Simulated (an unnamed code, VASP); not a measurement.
**Two plane-wave programs on CuI**

The input POSCAR:

```
CuI
1.0
    0.0000000000      3.0315000000      3.0315000000
    3.0315000000      0.0000000000      3.0315000000
    3.0315000000      3.0315000000      0.0000000000
I Cu
1 1
Direct
    0.0000000000      0.0000000000      0.0000000000
    0.7500000000      0.7500000000      0.7500000000
```

File INCAR.step1:

```
SYSTEM = CuI
ALGO = Normal
EDIFF = 1E-5
ENCUT = 600
GGA = PE
ISMEAR = -1
LASPH = .True.
LCHARG = .False.
LREAL = .False.
LWAVE = .True.
NBANDS = 16
NELM = 60
PREC = Accurate
SIGMA = 0.05
```

File INCAR.step2:

```
SYSTEM = CuI
AEXX = 1.0
AGGAC = 0.0
ALDAC = 0.0
ALGO = Normal
EDIFF = 1E-7
EDIFFG = -0.01
ENCUT = 600
GGA = PE
IBRION = 2
ISIF = 3
ISMEAR = -1
ISTART = 1
LASPH = .True.
LCHARG = .False.
LHFCALC = .True.
LREAL = .False.
LWAVE = .False.
NELM = 60
NSW = 60
PREC = Accurate
PRECFOCK = Normal
SIGMA = 0.05
```

The input KPOINTS:

```
k-points
0
Gamma
  4 4 4
  0 0 0
```

File input.yaml:

```yaml
crystal:
  lattice:
    - [0.0, 3.0315, 3.0315]
    - [3.0315, 0.0, 3.0315]
    - [3.0315, 3.0315, 0.0]
  atoms:
    - { symbol: I, position: [0.0, 0.0, 0.0] }
    - { symbol: Cu, position: [0.75, 0.75, 0.75] }
hamiltonian:
  xc: hf
  pseudopotentials: { kind: paw }
kpoints:
  mp_grid: { grid: [4, 4, 4] }
scf:
  occupations: { method: fermi_dirac, width: 0.05 }
output:
  forces: true
  stress: true
relax:
  f_tol: 0.01
  max_steps: 40
  cell: { stress_tol: 0.05 }
```

Alike in both runs: task relaxation of cell and atoms; functional HF; k mesh 4 × 4 × 4; occupations fermi-dirac, width 0.05 eV; no spin polarisation.

|  | VASP | unnamed code |
| --- | --- | --- |
| version | VASP 6.6.1 | unnamed code |
| potentials or method | VASP PAW PBE potentials, release 64 (I, Cu) | unnamed-code PAW |
| plane-wave cutoff (eV) | 600 | 420 |
| valence electrons in the cell | 18 | 36 |

The unnamed code gave:

```
gap on the k mesh at the Fermi level, each at its own relaxed structure (eV)  : 9.41
relaxed volume (Å³/atom)                                                      : 36.67
relaxed length of the cell vector where the two differ most in proportion (Å) : 4.698
```

Q: Which values does VASP return?

A: gap on the k mesh at the Fermi level, each at its own relaxed structure (eV): 9.44; relaxed volume (Å³/atom): 35.59; relaxed length of the cell vector where the two differ most in proportion (Å): 4.652.

VASP's potentials were made for PBE, not for HF. VASP's potentials hold 18 valence electrons a cell and the unnamed code's 36, so a difference there can come from the potentials and not from the codes.

The k mesh is coarse, so the values compare programs but aren't converged. Spin-orbit coupling is off throughout. Noted on VASP's run: the volume moved by over 15 %. Noted on the unnamed code's run: the volume moved by over 15 %; the plane-wave basis is chosen anew once the cell has moved, so the energies of steps on either side of that aren't comparable.

Run times:

|  | VASP | unnamed code |
| --- | --- | --- |
| wall time | not given | 6.6 min |
| run on | 1 core | 2 threads |
| processor | AMD EPYC 9R45 (Zen 5) | Intel Xeon at 2.5 GHz (Skylake/Cascade Lake) |
| launch command | `mpirun -np 1 vasp_std > vasp.out` | `dft run input.yaml --threads 2 --pin off --max-ram 5632MiB --backend cpu --events-out ev --progress --plain --runs-dir out` |

Each run was timed once on a host shared with other jobs, which can slow it. The unnamed code's time covers its whole relaxation, of 8 steps. The unnamed code was a development build. These times show the scale of the cost.
